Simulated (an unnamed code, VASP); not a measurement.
# Two plane-wave programs on BaLiF3

INCAR

```
SYSTEM = BaLiF3
ALGO = Normal
EDIFF = 1E-6
ENCUT = 1350
GGA = CA
GGA_COMPAT = .False.
ISIF = 2
ISMEAR = 0
LASPH = .True.
LCHARG = .False.
LREAL = .False.
LWAVE = .False.
NBANDS = 25
NELM = 120
PREC = Accurate
SIGMA = 0.05
```

Contents of KPOINTS:

```
k-points
0
Gamma
  6 6 6
  0 0 0
```

POSCAR

```
BaLiF3
1.0
    3.8689241908      0.0000000000      0.0000000000
    0.0000000000      3.8689241908      0.0000000000
    0.0000000000      0.0000000000      3.9885816400
Ba Li F
1 1 3
Direct
    0.0000000000      0.0000000000      0.0000000000
    0.5000000000      0.5000000000      0.5000000000
    0.0000000000      0.5000000000      0.5000000000
    0.5000000000      0.5000000000      0.0000000000
    0.5000000000      0.0000000000      0.5000000000
```

Input for the unnamed code:

```yaml
crystal:
  lattice:
    - [3.8689241908, 0.0, 0.0]
    - [0.0, 3.8689241908, 0.0]
    - [0.0, 0.0, 3.98858164]
  atoms:
    - { symbol: Ba, position: [0.0, 0.0, 0.0] }
    - { symbol: Li, position: [0.5, 0.5, 0.5] }
    - { symbol: F, position: [0.0, 0.5, 0.5] }
    - { symbol: F, position: [0.5, 0.5, 0.0] }
    - { symbol: F, position: [0.5, 0.0, 0.5] }
basis:
  ecutwfc: 420
kpoints:
  mp_grid: { grid: [6, 6, 6] }
hamiltonian:
  xc: lda
scf:
  occupations: { method: gaussian, width: 0.05 }
output:
  forces: true
  stress: true
  eigenvalues: true
```

Change from the starting cell: strain -0.030 along x and y, +0.000 along z, atoms carried along.

Alike in both runs: task single point; functional LDA; k mesh 6 × 6 × 6; occupations gaussian, width 0.05 eV; no spin polarisation.

|  | VASP | unnamed code |
| --- | --- | --- |
| version | VASP 6.6.1 | unnamed code |
| potentials or method | VASP PAW LDA potentials, release 64 (Ba_sv, Li_sv, F_h) | scalar-relativistic, plane waves, PAW |
| plane-wave cutoff (eV) | 1350 | 420 |
| valence electrons in the cell | 34 | 34 |

VASP gave:

| Quantity | Value |
| --- | --- |
| gap on the k mesh at the Fermi level (eV) | 6.39 |
| least direct gap on the mesh (eV) | 6.39 |
| pressure (GPa) | -0.4 |
| traceless stress, the component that is largest in VASP (GPa) | -2.05 |

Problem. Estimate the unnamed code's values.

Solution. gap on the k mesh at the Fermi level (eV): 6.48; least direct gap on the mesh (eV): 6.48; pressure (GPa): -1.4; traceless stress, the component that is largest in VASP (GPa): -1.99.

LDA's correlation is that of Perdew and Zunger in VASP and of Perdew and Wang (1992) in the unnamed code.

Spin-orbit coupling is off throughout.
